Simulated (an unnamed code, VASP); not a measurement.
# One calculation of BaF2, two programs

```xyz
3
Lattice="0.0000 3.1583 3.1583 3.1583 0.0000 3.1583 3.1583 3.1583 0.0000" Properties=species:S:1:pos:R:3 pbc="T T T"
Ba    0.0000    0.0000    0.0000
F     1.5792    1.5792    1.5792
F     4.7375    4.7375    4.7375
```

Alike in both runs: task relaxation of the atoms; functional r2SCAN; k mesh 8 × 8 × 8; occupations fermi-dirac, width 0.02 eV; no spin polarisation.

|  | VASP | unnamed code |
| --- | --- | --- |
| version | VASP 6.6.1 | unnamed code |
| potentials or method | VASP PAW PBE potentials, release 64 (Ba_sv, F) | PAW plane waves |
| plane-wave cutoff (eV) | 580 | 500 |
| valence electrons in the cell | 24 | 24 |

|  | VASP | unnamed code | unnamed code less VASP |
| --- | --- | --- | --- |
| gap on the k mesh at the Fermi level, each at its own relaxed structure (eV) | 7.10 | 7.17 | +0.069 |

VASP's potentials were made for PBE, not for r2SCAN. The unnamed code's warnings: stress scf threshold loose.

Neither program's run includes spin-orbit coupling. Noted on VASP's run: the relaxation stopped at its first step, so nothing moved.

How long it took:

- unnamed code: 5 s of wall time on 2 threads of an Intel Xeon Platinum 8488C (Sapphire Rapids), started by `dft run input.yaml --threads 2 --pin off --max-ram 5632MiB --backend cpu --events-out ev --progress --plain --runs-dir out`.

Each time is that of a single run on a host shared with other jobs, which can slow it. The unnamed code's time covers its whole relaxation. The unnamed code was a development build. These times show the scale of the cost.
